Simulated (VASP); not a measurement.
Wanted: the native input for a VASP 6.6.1 run.

```yaml
Task: single point
Functional: LDA
Potentials_or_basis: VASP PAW LDA potentials, release 64 (Pb_d, S)
Cutoff: 500 eV
k_mesh: 10 × 10 × 10
Occupations: gaussian, width 0.05 eV
Spin: no spin polarisation
Dipole_correction: no
Further_INCAR_settings: ALGO = Normal; EDIFF = 1e-06; NBANDS = 20
```

The structure of PbS2 lies in POSCAR:

```
PbS2
1.0
    0.0000000000      3.3910162477      3.3910162477
    3.3910162477      0.0000000000      3.3910162477
    3.3910162477      3.3910162477      0.0000000000
Pb S
1 2
Direct
    0.0000000000      0.0000000000      0.0000000000
    0.2500000000      0.2500000000      0.2500000000
    0.7500000000      0.7500000000      0.7500000000
```

One way to write it, as run:

INCAR

```
PREC = Accurate ; ENCUT = 500
EDIFF = 1E-6 ; ISMEAR = 0
SIGMA = 0.05 ; LREAL = F
LASPH = T ; NELM = 120
ALGO = Normal ; ISIF = 2
LWAVE = F ; LCHARG = F
GGA = CA ; NBANDS = 20
GGA_COMPAT = F
```

KPOINTS

```
regular mesh
0
Gamma
  10 10 10
```

Potentials or basis: VASP PAW LDA potentials, release 64 (Pb_d, S).

Launch:

```bash
$ cat potpaw_LDA.64/Pb_d/POTCAR potpaw_LDA.64/S/POTCAR > POTCAR
$ mpirun -np 1 vasp_std > vasp.out
```

Results of the run:

The pressure is -4.3 GPa and the band gap on the k mesh is zero (bands 13 and 14 overlap by 1.30 eV).

Caveat: the cell stands under tension; spin-orbit coupling is left out, which moves the levels of the heavy elements.

Wall time 87 s on 1 thread of Intel Xeon 8259CL, on a shared host, peak memory 0.21 GiB.
